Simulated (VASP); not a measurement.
# YIn (Pm-3m) in VASP: further runs

The runs below take YIn through single point, with LDA.

Everything below comes from runs of VASP 6.6.1. Logs are shortened: lines on timing, memory, paths and dates and some standing lists are left out, and cuts for length are marked.

**1. The cell of the first run**

Symmetry: Pm-3m, No. 221, cubic system. The conventional cell has a = 3.810 Å, b = 3.810 Å, c = 3.810 Å, α = 90.00°, β = 90.00°, γ = 90.00°. Y (site symmetry m-3m) has 8 In at 3.30 Å and 6 Y at 3.81 Å within 4.3 Å. Within 4.3 Å of In (site symmetry m-3m) lie 8 Y at 3.30 Å and 6 In at 3.81 Å.

**2. Single point, LDA**

INCAR

```
SYSTEM = YIn
PREC = Accurate
ENCUT = 500
EDIFF = 1E-6
ISMEAR = 0
SIGMA = 0.05
LREAL = .FALSE.
LASPH = .TRUE.
NELM = 120
ALGO = Normal
ISIF = 2
LWAVE = .FALSE.
LCHARG = .FALSE.
GGA = CA
NBANDS = 19
GGA_COMPAT = .FALSE.
```

KPOINTS

```
Automatic mesh
0
G
  8 8 8
  0 0 0
```

POSCAR

```
YIn
1.0
    3.8100000000      0.0000000000      0.0000000000
    0.0000000000      3.8100000000      0.0000000000
    0.0000000000      0.0000000000      3.8100000000
Y In
1 1
Direct
    0.5000000000      0.5000000000      0.5000000000
    0.0000000000      0.0000000000      0.0000000000
```

Potentials or basis: VASP PAW LDA potentials, release 64 (Y_sv, In_d).

On the command line:

```console
cat potpaw_LDA.64/Y_sv/POTCAR potpaw_LDA.64/In_d/POTCAR > POTCAR
mpirun -np 1 vasp_std > vasp.out
```

OUTCAR:

```text
SYSTEM = YIn
   PREC = Accurate
   ENCUT = 500
   EDIFF = 1E-6
   ISMEAR = 0
   LREAL = .FALSE.
   LASPH = .TRUE.
   NELM = 120
   ISIF = 2
   GGA = CA

 ion  position               nearest neighbor table
   1  0.500  0.500  0.500-   2 3.30   2 3.30   2 3.30   2 3.30   2 3.30   2 3.30   2 3.30   2 3.30

   2  0.000  0.000  0.000-   1 3.30   1 3.30   1 3.30   1 3.30   1 3.30   1 3.30   1 3.30   1 3.30

  LATTYP: Found a simple cubic cell.
 ALAT       =     3.8100000000

  Lattice vectors:

 A1 = (   3.8100000000,   0.0000000000,   0.0000000000)
 A2 = (   0.0000000000,   3.8100000000,   0.0000000000)
 A3 = (   0.0000000000,   0.0000000000,   3.8100000000)

Analysis of symmetry for initial positions (statically):
=====================================================================
 Subroutine PRICEL returns:
 Original cell was already a primitive cell.

 Routine SETGRP: Setting up the symmetry group for a
 simple cubic supercell.

 Subroutine GETGRP returns: Found 48 space group operations
 (whereof 48 operations were pure point group operations)
 out of a pool of 48 trial point group operations.

The static configuration has the point symmetry O_h .

Analysis of symmetry for dynamics (positions and initial velocities):
=====================================================================
 Subroutine PRICEL returns:
 Original cell was already a primitive cell.

 Routine SETGRP: Setting up the symmetry group for a
 simple cubic supercell.

 Subroutine GETGRP returns: Found 48 space group operations
 (whereof 48 operations were pure point group operations)
 out of a pool of 48 trial point group operations.

The dynamic configuration has the point symmetry O_h .

 Subroutine INISYM returns: Found 48 space group operations
 (whereof 48 operations are pure point group operations),
 and found     1 'primitive' translations

----------------------------------------------------------------------------------------

                                     Primitive cell

  volume of cell :      55.3063

  direct lattice vectors                    reciprocal lattice vectors
     3.810000000  0.000000000  0.000000000     0.262467192  0.000000000  0.000000000
     0.000000000  3.810000000  0.000000000     0.000000000  0.262467192  0.000000000
     0.000000000  0.000000000  3.810000000     0.000000000  0.000000000  0.262467192

  length of vectors
     3.810000000  3.810000000  3.810000000     0.262467192  0.262467192  0.262467192

  position of ions in fractional coordinates (direct lattice)
     0.500000000  0.500000000  0.500000000
     0.000000000  0.000000000  0.000000000

  ion indices of the primitive-cell ions
   primitive index   ion index
                 1           1
                 2           2

----------------------------------------------------------------------------------------

 KPOINTS: Automatic mesh

Automatic generation of k-mesh.
 Grid dimensions read from file:
 generate k-points for:    8    8    8

 Generating k-lattice:

  Cartesian coordinates                     Fractional coordinates (reciprocal lattice)
     0.032808399  0.000000000  0.000000000     0.125000000  0.000000000  0.000000000
     0.000000000  0.032808399  0.000000000     0.000000000  0.125000000  0.000000000
     0.000000000  0.000000000  0.032808399     0.000000000  0.000000000  0.125000000

  Length of vectors
     0.032808399  0.032808399  0.032808399

  Shift w.r.t. Gamma in fractional coordinates (k-lattice)
     0.000000000  0.000000000  0.000000000

 Subroutine IBZKPT returns following result:
 ===========================================

 Found     35 irreducible k-points:

 Following reciprocal coordinates:
            Coordinates               Weight
  0.000000  0.000000  0.000000      1.000000
  0.125000  0.000000  0.000000      6.000000
  0.250000  0.000000  0.000000      6.000000
  0.375000  0.000000  0.000000      6.000000
  0.500000  0.000000  0.000000      3.000000
  0.125000  0.125000  0.000000     12.000000
[... 16 lines left out ...]
  0.375000  0.375000  0.125000     24.000000
  0.500000  0.375000  0.125000     24.000000
 [... further k-points ...]
   k-points           NKPTS =     35   k-points in BZ     NKDIM =     35   number of bands    NBANDS=     19
   number of dos      NEDOS =    301   number of ions     NIONS =      2
   total plane-waves  NPLWV =  21952
   dimension x,y,z NGX =    28 NGY =   28 NGZ =   28
   dimension x,y,z NGXF=    56 NGYF=   56 NGZF=   56
   ions per type =               1   1
   NGX,Y,Z   is equivalent  to a cutoff of  12.22, 12.22, 12.22 a.u.
   NGXF,Y,Z  is equivalent  to a cutoff of  24.44, 24.44, 24.44 a.u.
 SYSTEM =  YIn
   PREC   = accura    normal or accurate (medium, high low for compatibility)
   ISTART =      0    job   : 0-new  1-cont  2-samecut
   ICHARG =      2    charge: 1-file 2-atom 10-const
   ISPIN  =      1    spin polarized calculation?
   LNONCOLLINEAR =      F non collinear calculations
   LSORBIT =      F    spin-orbit coupling
   LASPH  =      T    aspherical Exc in radial PAW
   ENCUT  =  500.0 eV  36.75 Ry    6.06 a.u.   6.95  6.95  6.95*2*pi/ulx,y,z
   NELM   =    120;   NELMIN=  2; NELMDL= -5     # of ELM steps
   EDIFF  = 0.1E-05   stopping-criterion for ELM
   LREAL  =      F    real-space projection
   EDIFFG = 0.1E-04   stopping-criterion for IOM
   NSW    =      0    number of steps for IOM
   IBRION =     -1    ionic relax: 0-MD 1-quasi-New 2-CG
   NFREE  =      0    steps in history (QN), initial steepest desc. (CG)
   ISIF   =      2    stress and relaxation
   ISYM   =      2    0-nonsym 1-usesym 2-fastsym
   POTIM  = 0.5000    time-step for ionic-motion
   TEBEG  =    0.0;   TEEND  =   0.0 temperature during run
   PSTRESS=    0.0 pullay stress
   NELECT =      24.0000    total number of electrons
   NUPDOWN=      -1.0000    fix difference up-down
   EMIN   =  10.00;   EMAX   =-10.00  energy-range for DOS
   EFERMI =   0.00;   METHOD = LEGACY
   ISMEAR =     0;   SIGMA  =   0.05  broadening in eV -4-tet -1-fermi 0-gaus
   EFERMI_NEDOS =   21; number of points for ismear=-14 and -15
   IALGO  =     38    algorithm
   IMIX   =      4    mixing-type and parameters
     AMIX     =   0.40;   BMIX     =  1.00
     AMIX_MAG =   1.60;   BMIX_MAG =  1.00
  volume/ion in A,a.u.               =      27.65       186.61
  Fermi-wavevector in a.u.,A,eV,Ry     =   1.239425  2.342174 20.900922  1.536174
  Thomas-Fermi vector in A             =   2.373909
   LORBIT       =      0    0 simple, 1 ext, 2 COOP (PROOUT), +10 PAW based schemes
   GGA     = CA    functional components
   LHFCALC =     F    Hartree Fock is set to
   AEXX    =    0.0000 exact exchange contribution
   IVDW    =     0    specifies the selected vdW correction
   LEPSILON=     F    determine dielectric tensor
   LRPA    =     F    only Hartree local field effects (RPA)
 non-spin polarized calculation
 Gauss-broadening in eV      SIGMA  =   0.05
  energy-cutoff  :      500.00
  volume of cell :       55.31
 maximum number of plane-waves:      1422
 NGX is ok and might be reduce to    28

 number of electron      23.9999988 magnetization

 Free energy of the ion-electron system (eV)
  ---------------------------------------------------
  ext. energy  EPLUGINS =         0.00000000
  ---------------------------------------------------
  free energy    TOTEN  =       -11.22207452 eV

  energy without entropy =      -11.22006219  energy(sigma->0) =      -11.22106836

 E-fermi :   5.3943     XC(G=0): -10.3222

 val. band max:        5.3294090284   @ k =   0.2500   0.0000   0.0000
 cond. band min:       5.3961485859   @ k =   0.5000   0.1250   0.1250
 fundamental gap:      0.0667395575
 Fermi energy:         5.3943232880

 k-point     1 :       0.0000    0.0000    0.0000
  band No.  band energies     occupation
      1     -37.4647      2.00000
      2     -17.4983      2.00000
      3     -17.4983      2.00000
      4     -17.4983      2.00000
      5      -8.8681      2.00000
      6      -8.8681      2.00000
[... 11 lines left out ...]
     18       8.6690      0.00000
     19      11.3950      0.00000

 k-point     2 :       0.1250    0.0000    0.0000
  band No.  band energies     occupation
      1     -37.4631      2.00000
      2     -17.5265      2.00000
      3     -17.4964      2.00000
      4     -17.4964      2.00000
      5      -8.8663      2.00000
      6      -8.8508      2.00000
[... 11 lines left out ...]
     18       9.6265      0.00000
     19      12.2170      0.00000

 k-point     3 :       0.2500    0.0000    0.0000
  band No.  band energies     occupation
      1     -37.4594      2.00000
      2     -17.5936      2.00000
      3     -17.4917      2.00000
      4     -17.4917      2.00000
      5      -8.8619      2.00000
      6      -8.8090      2.00000
[... 11 lines left out ...]
     18      10.8766      0.00000
     19      13.0669      0.00000

 k-point     4 :       0.3750    0.0000    0.0000
  band No.  band energies     occupation
      1     -37.4556      2.00000
      2     -17.6595      2.00000
      3     -17.4869      2.00000
      4     -17.4869      2.00000
      5      -8.8576      2.00000
      6      -8.8104      2.00000
[... 11 lines left out ...]
     18      12.2650      0.00000
     19      12.3051      0.00000

 k-point     5 :       0.5000    0.0000    0.0000
  band No.  band energies     occupation
      1     -37.4541      2.00000
      2     -17.6865      2.00000
      3     -17.4850      2.00000
      4     -17.4850      2.00000
      5      -8.8558      2.00000
      6      -8.8133      2.00000
[... 11 lines left out ...]
     18      12.5551      0.00000
     19      13.6718      0.00000

 k-point     6 :       0.1250    0.1250    0.0000
  band No.  band energies     occupation
      1     -37.4616      2.00000
      2     -17.5264      2.00000
      3     -17.5219      2.00000
      4     -17.4943      2.00000
      5      -8.8571      2.00000
      6      -8.8413      2.00000
[... 11 lines left out ...]
     18      10.2292      0.00000
     19      13.0988      0.00000

 k-point     7 :       0.2500    0.1250    0.0000
  band No.  band energies     occupation
      1     -37.4578      2.00000
      2     -17.5905      2.00000
      3     -17.5184      2.00000
      4     -17.4893      2.00000
      5      -8.8505      2.00000
      6      -8.8103      2.00000
[... 11 lines left out ...]
     18      11.2536      0.00000
     19      13.2813      0.00000

 k-point     8 :       0.3750    0.1250    0.0000
  band No.  band energies     occupation
      1     -37.4541      2.00000
      2     -17.6555      2.00000
      3     -17.5128      2.00000
      4     -17.4842      2.00000
      5      -8.8463      2.00000
      6      -8.8199      2.00000
[... 256 lines left out ...]
 k-point    20 :       0.2500    0.2500    0.1250
  band No.  band energies     occupation
      1     -37.4527      2.00000
      2     -17.5834      2.00000
      3     -17.5759      2.00000
      4     -17.5097      2.00000
      5      -8.8269      2.00000
      6      -8.8161      2.00000
[... 11 lines left out ...]
     18      11.3218      0.00000
     19      13.0355      0.00000

 k-point    21 :       0.3750    0.2500    0.1250
  band No.  band energies     occupation
      1     -37.4490      2.00000
      2     -17.6424      2.00000
      3     -17.5719      2.00000
      4     -17.5036      2.00000
      5      -8.8441      2.00000
      6      -8.8219      2.00000
[... 11 lines left out ...]
     18      11.5771      0.00000
     19      12.2994      0.00000

 k-point    22 :       0.5000    0.2500    0.1250
  band No.  band energies     occupation
      1     -37.4475      2.00000
      2     -17.6680      2.00000
      3     -17.5688      2.00000
      4     -17.5010      2.00000
      5      -8.8514      2.00000
      6      -8.8246      2.00000
[... 11 lines left out ...]
     18      11.4496      0.00000
     19      12.3137      0.00000

 k-point    23 :       0.3750    0.3750    0.1250
  band No.  band energies     occupation
      1     -37.4454      2.00000
      2     -17.6348      2.00000
      3     -17.6311      2.00000
      4     -17.4970      2.00000
      5      -8.8621      2.00000
      6      -8.8287      2.00000
[... 11 lines left out ...]
     18      10.8696      0.00000
     19      12.1847      0.00000

 k-point    24 :       0.5000    0.3750    0.1250
  band No.  band energies     occupation
      1     -37.4439      2.00000
      2     -17.6580      2.00000
      3     -17.6291      2.00000
      4     -17.4943      2.00000
      5      -8.8697      2.00000
      6      -8.8313      2.00000
[... 11 lines left out ...]
     18      10.8284      0.00000
     19      12.0226      0.00000

 [... further k-points ...]

------------------------ aborting loop because EDIFF is reached ----------------------------------------

  FORCE on cell =-STRESS in cart. coord.  units (eV):
  Direction    XX          YY          ZZ          XY          YZ          ZX
  --------------------------------------------------------------------------------------
  -------------------------------------------------------------------------------------
  Total       -2.1381018     -2.1381018     -2.1381018     -0.0000000     -0.0000000      0.0000000
  in kB      -61.9389771    -61.9389771    -61.9389771     -0.0000000     -0.0000000      0.0000000
  external PRESSURE =     -61.9389771 kB  Pullay stress =       0.0000000 kB

 VOLUME and BASIS-vectors are now :
 -----------------------------------------------------------------------------
  energy-cutoff  :      500.00
  volume of cell :       55.31
      direct lattice vectors                 reciprocal lattice vectors
     3.810000000  0.000000000  0.000000000     0.262467192  0.000000000  0.000000000
     0.000000000  3.810000000  0.000000000     0.000000000  0.262467192  0.000000000
     0.000000000  0.000000000  3.810000000     0.000000000  0.000000000  0.262467192

 POSITION                                       TOTAL-FORCE (eV/Angst)
 -----------------------------------------------------------------------------------
      1.90500      1.90500      1.90500         0.000000      0.000000      0.000000
      0.00000      0.00000      0.00000         0.000000      0.000000      0.000000
 -----------------------------------------------------------------------------------
    total drift:                                0.000000      0.000000      0.000000

  FREE ENERGIE OF THE ION-ELECTRON SYSTEM (eV)
  ---------------------------------------------------
  free  energy   TOTEN  =       -11.2220745236 eV

  energy  without entropy=      -11.2200621893  energy(sigma->0) =      -11.22106836
```

Wall time 28 s (1 thread of AMD EPYC (Zen 3), shared host); peak memory 0.15 GiB.

Results:

| Quantity | Value |
| --- | --- |
| Free energy | -11.2221 eV |
| Pressure | -6.2 GPa |
| Band gap on the k mesh | zero (bands 12 and 13 overlap by 2.61 eV) |

Levels at points of the mesh, in eV from the Fermi level:
| k point | band 9 | band 10 | band 11 | band 12 | band 13 | band 14 | band 15 | band 16 |
| --- | --- | --- | --- | --- | --- | --- | --- | --- |
| (0.00, 0.00, 0.00) | -14.19 | -7.84 | -0.26 | -0.26 | 2.87 | 2.87 | 2.87 | 3.27 |
| (0.50, 0.00, 0.00) | -14.14 | -5.63 | -3.94 | 0.16 | 0.63 | 0.63 | 3.32 | 4.30 |
| (0.50, 0.50, 0.00) | -14.08 | -5.14 | -1.37 | -1.37 | -0.39 | 2.06 | 2.06 | 4.41 |
| (0.50, 0.50, 0.50) | -14.08 | -2.70 | -2.33 | -2.33 | -2.33 | 3.65 | 3.65 | 3.65 |

Caveat: the cell stands under tension; spin-orbit coupling is left out, which moves the levels of the heavy elements.

(Continued in part 2 of 2.)

The gap in the log of VASP goes by the Fermi energy; the results here count the filled bands.